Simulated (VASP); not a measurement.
# SrO (Pm-3m) in VASP: a series of runs

The runs below take SrO through single point, with PBEsol.

Everything below comes from runs of VASP 6.6.1. Logs are shortened: lines on timing, memory, paths and dates and some standing lists are left out, and cuts for length are marked.

### 1 The cell of the first run

The structure is cubic, space group Pm-3m (No. 221). Conventional cell: a = 3.547 Å, b = 3.547 Å, c = 3.547 Å, α = 90.00°, β = 90.00°, γ = 90.00°. Within 4.0 Å of Sr (site symmetry m-3m) lie 8 O at 3.07 Å and 6 Sr at 3.55 Å. Within 4.0 Å of O (site symmetry m-3m) lie 8 Sr at 3.07 Å and 6 O at 3.55 Å.

### 2 Single point, PBEsol (Te replaced by O, lengths x 0.870, strained)

INCAR

```
SYSTEM = SrO
PREC = Accurate
ENCUT = 600
EDIFF = 1E-6
ISMEAR = 0
SIGMA = 0.1
LREAL = .FALSE.
LASPH = .TRUE.
NELM = 120
ALGO = Normal
ISIF = 2
LWAVE = .FALSE.
LCHARG = .FALSE.
GGA = PS
NBANDS = 15
GGA_COMPAT = .FALSE.
```

KPOINTS

```
regular mesh
0
G
  6 6 6
  0 0 0
```

POSCAR

```
SrO
1.0
    3.5467055314      0.0000000000      0.0000000000
    0.0000000000      3.5467055314      0.0000000000
    0.0000000000      0.0000000000      3.5467055314
Sr O
1 1
Direct
    0.0000000000      0.0000000000      0.0000000000
    0.5000000000      0.5000000000      0.5000000000
```

Potentials or basis: VASP PAW PBE potentials, release 64 (Sr_sv, O).

The run is started by

```bash
$ cat potpaw_PBE.64/Sr_sv/POTCAR potpaw_PBE.64/O/POTCAR > POTCAR
$ mpirun -np 1 vasp_std > vasp.out
```

OUTCAR:

```text
SYSTEM = SrO
   PREC = Accurate
   ENCUT = 600
   EDIFF = 1E-6
   ISMEAR = 0
   LREAL = .FALSE.
   LASPH = .TRUE.
   NELM = 120
   ISIF = 2
   GGA = PS

 ion  position               nearest neighbor table
   1  0.000  0.000  0.000-   2 3.07   2 3.07   2 3.07   2 3.07   2 3.07   2 3.07   2 3.07   2 3.07

   2  0.500  0.500  0.500-   1 3.07   1 3.07   1 3.07   1 3.07   1 3.07   1 3.07   1 3.07   1 3.07

  LATTYP: Found a simple cubic cell.
 ALAT       =     3.5467055314

  Lattice vectors:

 A1 = (   3.5467055314,   0.0000000000,   0.0000000000)
 A2 = (   0.0000000000,   3.5467055314,   0.0000000000)
 A3 = (   0.0000000000,   0.0000000000,   3.5467055314)

Analysis of symmetry for initial positions (statically):
=====================================================================
 Subroutine PRICEL returns:
 Original cell was already a primitive cell.

 Routine SETGRP: Setting up the symmetry group for a
 simple cubic supercell.

 Subroutine GETGRP returns: Found 48 space group operations
 (whereof 48 operations were pure point group operations)
 out of a pool of 48 trial point group operations.

The static configuration has the point symmetry O_h .

Analysis of symmetry for dynamics (positions and initial velocities):
=====================================================================
 Subroutine PRICEL returns:
 Original cell was already a primitive cell.

 Routine SETGRP: Setting up the symmetry group for a
 simple cubic supercell.

 Subroutine GETGRP returns: Found 48 space group operations
 (whereof 48 operations were pure point group operations)
 out of a pool of 48 trial point group operations.

The dynamic configuration has the point symmetry O_h .

 Subroutine INISYM returns: Found 48 space group operations
 (whereof 48 operations are pure point group operations),
 and found     1 'primitive' translations

----------------------------------------------------------------------------------------

                                     Primitive cell

  volume of cell :      44.6144

  direct lattice vectors                    reciprocal lattice vectors
     3.546705531  0.000000000  0.000000000     0.281951798  0.000000000  0.000000000
     0.000000000  3.546705531  0.000000000     0.000000000  0.281951798  0.000000000
     0.000000000  0.000000000  3.546705531     0.000000000  0.000000000  0.281951798

  length of vectors
     3.546705531  3.546705531  3.546705531     0.281951798  0.281951798  0.281951798

  position of ions in fractional coordinates (direct lattice)
     0.000000000  0.000000000  0.000000000
     0.500000000  0.500000000  0.500000000

  ion indices of the primitive-cell ions
   primitive index   ion index
                 1           1
                 2           2

----------------------------------------------------------------------------------------

 KPOINTS: regular mesh

Automatic generation of k-mesh.
 Grid dimensions read from file:
 generate k-points for:    6    6    6

 Generating k-lattice:

  Cartesian coordinates                     Fractional coordinates (reciprocal lattice)
     0.046991966  0.000000000  0.000000000     0.166666667  0.000000000  0.000000000
     0.000000000  0.046991966  0.000000000     0.000000000  0.166666667  0.000000000
     0.000000000  0.000000000  0.046991966     0.000000000  0.000000000  0.166666667

  Length of vectors
     0.046991966  0.046991966  0.046991966

  Shift w.r.t. Gamma in fractional coordinates (k-lattice)
     0.000000000  0.000000000  0.000000000

 Subroutine IBZKPT returns following result:
 ===========================================

 Found     20 irreducible k-points:

 Following reciprocal coordinates:
            Coordinates               Weight
  0.000000  0.000000  0.000000      1.000000
  0.166667  0.000000  0.000000      6.000000
  0.333333  0.000000  0.000000      6.000000
  0.500000  0.000000  0.000000      3.000000
  0.166667  0.166667  0.000000     12.000000
  0.333333  0.166667  0.000000     24.000000
[... 12 lines left out ...]
  0.500000  0.500000  0.333333      6.000000
  0.500000  0.500000  0.500000      1.000000
   k-points           NKPTS =     20   k-points in BZ     NKDIM =     20   number of bands    NBANDS=     15
   number of dos      NEDOS =    301   number of ions     NIONS =      2
   total plane-waves  NPLWV =  21952
   dimension x,y,z NGX =    28 NGY =   28 NGZ =   28
   dimension x,y,z NGXF=    56 NGYF=   56 NGZF=   56
   ions per type =               1   1
   NGX,Y,Z   is equivalent  to a cutoff of  13.12, 13.12, 13.12 a.u.
   NGXF,Y,Z  is equivalent  to a cutoff of  26.25, 26.25, 26.25 a.u.
 SYSTEM =  SrO
   PREC   = accura    normal or accurate (medium, high low for compatibility)
   ISTART =      0    job   : 0-new  1-cont  2-samecut
   ICHARG =      2    charge: 1-file 2-atom 10-const
   ISPIN  =      1    spin polarized calculation?
   LNONCOLLINEAR =      F non collinear calculations
   LSORBIT =      F    spin-orbit coupling
   LASPH  =      T    aspherical Exc in radial PAW
   ENCUT  =  600.0 eV  44.10 Ry    6.64 a.u.   7.08  7.08  7.08*2*pi/ulx,y,z
   NELM   =    120;   NELMIN=  2; NELMDL= -5     # of ELM steps
   EDIFF  = 0.1E-05   stopping-criterion for ELM
   LREAL  =      F    real-space projection
   EDIFFG = 0.1E-04   stopping-criterion for IOM
   NSW    =      0    number of steps for IOM
   IBRION =     -1    ionic relax: 0-MD 1-quasi-New 2-CG
   NFREE  =      0    steps in history (QN), initial steepest desc. (CG)
   ISIF   =      2    stress and relaxation
   ISYM   =      2    0-nonsym 1-usesym 2-fastsym
   POTIM  = 0.5000    time-step for ionic-motion
   TEBEG  =    0.0;   TEEND  =   0.0 temperature during run
   PSTRESS=    0.0 pullay stress
   NELECT =      16.0000    total number of electrons
   NUPDOWN=      -1.0000    fix difference up-down
   EMIN   =  10.00;   EMAX   =-10.00  energy-range for DOS
   EFERMI =   0.00;   METHOD = LEGACY
   ISMEAR =     0;   SIGMA  =   0.10  broadening in eV -4-tet -1-fermi 0-gaus
   EFERMI_NEDOS =   21; number of points for ismear=-14 and -15
   IALGO  =     38    algorithm
   IMIX   =      4    mixing-type and parameters
     AMIX     =   0.40;   BMIX     =  1.00
     AMIX_MAG =   1.60;   BMIX_MAG =  1.00
  volume/ion in A,a.u.               =      22.31       150.54
  Fermi-wavevector in a.u.,A,eV,Ry     =   1.163116  2.197971 18.406489  1.352839
  Thomas-Fermi vector in A             =   2.299669
   LORBIT       =      0    0 simple, 1 ext, 2 COOP (PROOUT), +10 PAW based schemes
   GGA     = PS    functional components
   LHFCALC =     F    Hartree Fock is set to
   AEXX    =    0.0000 exact exchange contribution
   IVDW    =     0    specifies the selected vdW correction
   LEPSILON=     F    determine dielectric tensor
   LRPA    =     F    only Hartree local field effects (RPA)
 non-spin polarized calculation
 Gauss-broadening in eV      SIGMA  =   0.10
  energy-cutoff  :      600.00
  volume of cell :       44.61
 maximum number of plane-waves:      1503
   NGX = 15   NGY = 15   NGZ = 15

 number of electron      16.0000005 magnetization

 Free energy of the ion-electron system (eV)
  ---------------------------------------------------
  ext. energy  EPLUGINS =         0.00000000
  ---------------------------------------------------
  free energy    TOTEN  =       -10.77413959 eV

  energy without entropy =      -10.77413959  energy(sigma->0) =      -10.77413959

 E-fermi :   1.5540     XC(G=0):  -9.1690

 val. band max:        1.1147036862   @ k =   0.5000   0.5000   0.0000
 cond. band min:       2.5240845717   @ k =   0.0000   0.0000   0.0000
 fundamental gap:      1.4093808855
 Fermi energy:         1.5540418570

 k-point     1 :       0.0000    0.0000    0.0000
  band No.  band energies     occupation
      1     -33.7448      2.00000
      2     -15.4420      2.00000
      3     -15.4420      2.00000
      4     -15.4420      2.00000
      5     -13.8369      2.00000
      6       0.9506      2.00000
      7       0.9506      2.00000
      8       0.9506      2.00000
      9       2.5241      0.00000
     10       3.6967      0.00000
     11       3.6967      0.00000
     12       8.8813      0.00000
     13       8.8813      0.00000
     14       8.8813      0.00000
     15      15.7699      0.00000

 k-point     2 :       0.1667    0.0000    0.0000
  band No.  band energies     occupation
      1     -33.7327      2.00000
      2     -15.6546      2.00000
      3     -15.4281      2.00000
      4     -15.4281      2.00000
      5     -13.7128      2.00000
      6       0.1336      2.00000
      7       0.9017      2.00000
      8       0.9017      2.00000
      9       3.4996      0.00000
     10       3.8544      0.00000
     11       4.4205      0.00000
     12       8.5764      0.00000
     13       8.5764      0.00000
     14       8.9535      0.00000
     15      14.3657      0.00000

 k-point     3 :       0.3333    0.0000    0.0000
  band No.  band energies     occupation
      1     -33.7084      2.00000
      2     -16.0165      2.00000
      3     -15.4001      2.00000
      4     -15.4001      2.00000
      5     -13.5172      2.00000
      6      -0.8031      2.00000
      7       0.7973      2.00000
      8       0.7973      2.00000
      9       4.2135      0.00000
     10       5.1254      0.00000
     11       5.9300      0.00000
     12       8.1103      0.00000
     13       8.1103      0.00000
     14       9.1049      0.00000
     15      12.4792      0.00000
[... 271 lines left out ...]
 k-point    19 :       0.5000    0.5000    0.3333
  band No.  band energies     occupation
      1     -33.6165      2.00000
      2     -15.8665      2.00000
      3     -15.8665      2.00000
      4     -15.7229      2.00000
      5     -13.5394      2.00000
      6      -0.5004      2.00000
      7      -0.5004      2.00000
      8      -0.3222      2.00000
      9       6.4614      0.00000
     10       6.9735      0.00000
     11       6.9735      0.00000
     12       7.2348      0.00000
     13      10.1204      0.00000
     14      10.1204      0.00000
     15      10.4413      0.00000

 k-point    20 :       0.5000    0.5000    0.5000
  band No.  band energies     occupation
      1     -33.6052      2.00000
      2     -15.8450      2.00000
      3     -15.8450      2.00000
      4     -15.8450      2.00000
      5     -13.5075      2.00000
      6      -0.6580      2.00000
      7      -0.6580      2.00000
      8      -0.6580      2.00000
      9       6.9963      0.00000
     10       6.9963      0.00000
     11       6.9963      0.00000
     12      10.0109      0.00000
     13      10.0109      0.00000
     14      10.0109      0.00000
     15      10.4819      0.00000

------------------------ aborting loop because EDIFF is reached ----------------------------------------

  FORCE on cell =-STRESS in cart. coord.  units (eV):
  Direction    XX          YY          ZZ          XY          YZ          ZX
  --------------------------------------------------------------------------------------
  -------------------------------------------------------------------------------------
  Total       -4.5426650     -4.5426650     -4.5426650      0.0000000      0.0000000     -0.0000000
  in kB     -163.1345309   -163.1345309   -163.1345309      0.0000000      0.0000000     -0.0000000
  external PRESSURE =    -163.1345309 kB  Pullay stress =       0.0000000 kB

 VOLUME and BASIS-vectors are now :
 -----------------------------------------------------------------------------
  energy-cutoff  :      600.00
  volume of cell :       44.61
      direct lattice vectors                 reciprocal lattice vectors
     3.546705531  0.000000000  0.000000000     0.281951798  0.000000000  0.000000000
     0.000000000  3.546705531  0.000000000     0.000000000  0.281951798  0.000000000
     0.000000000  0.000000000  3.546705531     0.000000000  0.000000000  0.281951798

 POSITION                                       TOTAL-FORCE (eV/Angst)
 -----------------------------------------------------------------------------------
      0.00000      0.00000      0.00000         0.000000      0.000000      0.000000
      1.77335      1.77335      1.77335         0.000000      0.000000      0.000000
 -----------------------------------------------------------------------------------
    total drift:                                0.000000      0.000000      0.000000

  FREE ENERGIE OF THE ION-ELECTRON SYSTEM (eV)
  ---------------------------------------------------
  free  energy   TOTEN  =       -10.7741395930 eV

  energy  without entropy=      -10.7741395930  energy(sigma->0) =      -10.77413959
```

It took 8.6 s on 1 thread of Intel Xeon 6975P-C (Granite Rapids), shared host; peak memory 0.16 GiB.

Results:

- Free energy: -10.7741 eV
- Pressure: -16.3 GPa
- Band gap on the k mesh: 1.41 eV, indirect (least direct gap 1.57 eV)

Caveat: the cell differs from its parent crystal (Te replaced by O, lengths x 0.870, strained); the PAW data sets were made with another functional, which shifts forces and pressure a little.

### 3 Single point, PBEsol (Te replaced by O, lengths x 0.870, strained)

INCAR

```
SYSTEM = SrO
ALGO = Normal
EDIFF = 1E-6
ENCUT = 600
GGA = PS
GGA_COMPAT = .False.
ISIF = 2
ISMEAR = 0
LASPH = .True.
LCHARG = .False.
LREAL = .False.
LWAVE = .False.
NBANDS = 15
NELM = 120
PREC = Accurate
SIGMA = 0.02
```

KPOINTS

```
k-points
0
Gamma
  8 8 8
  0 0 0
```

POSCAR is that of step 2.

Potentials or basis: VASP PAW PBE potentials, release 64 (Sr_sv, O).

The run is started by

```bash
$ cat potpaw_PBE.64/Sr_sv/POTCAR potpaw_PBE.64/O/POTCAR > POTCAR
$ mpirun -np 1 vasp_std > vasp.out
```

Run time: 12 s. Hardware: 1 thread of Intel Xeon 6975P-C (Granite Rapids), shared host; peak memory 0.17 GiB.

The run converged. Its results:

| Item | Value |
| --- | --- |
| Free energy | -10.7748 eV |
| Pressure | -16.3 GPa |
| Band gap on the k mesh | 1.41 eV, indirect (least direct gap 1.57 eV) |

Levels at points of the mesh, in eV from the valence-band top:
```tsv
k point	band 6	band 7	band 8	band 9	band 10	band 11
(0.00, 0.00, 0.00)	-0.16	-0.16	-0.16	1.41	2.58	2.58
(0.50, 0.00, 0.00)	-2.27	-0.37	-0.37	3.31	4.79	5.95
(0.50, 0.50, 0.00)	-1.13	-1.13	0.00	3.00	3.41	5.94
(0.50, 0.50, 0.50)	-1.77	-1.77	-1.77	5.88	5.88	5.88
```

Caveat: the cell differs from its parent crystal (Te replaced by O, lengths x 0.870, strained); the PAW data sets were made with another functional, which shifts forces and pressure a little.
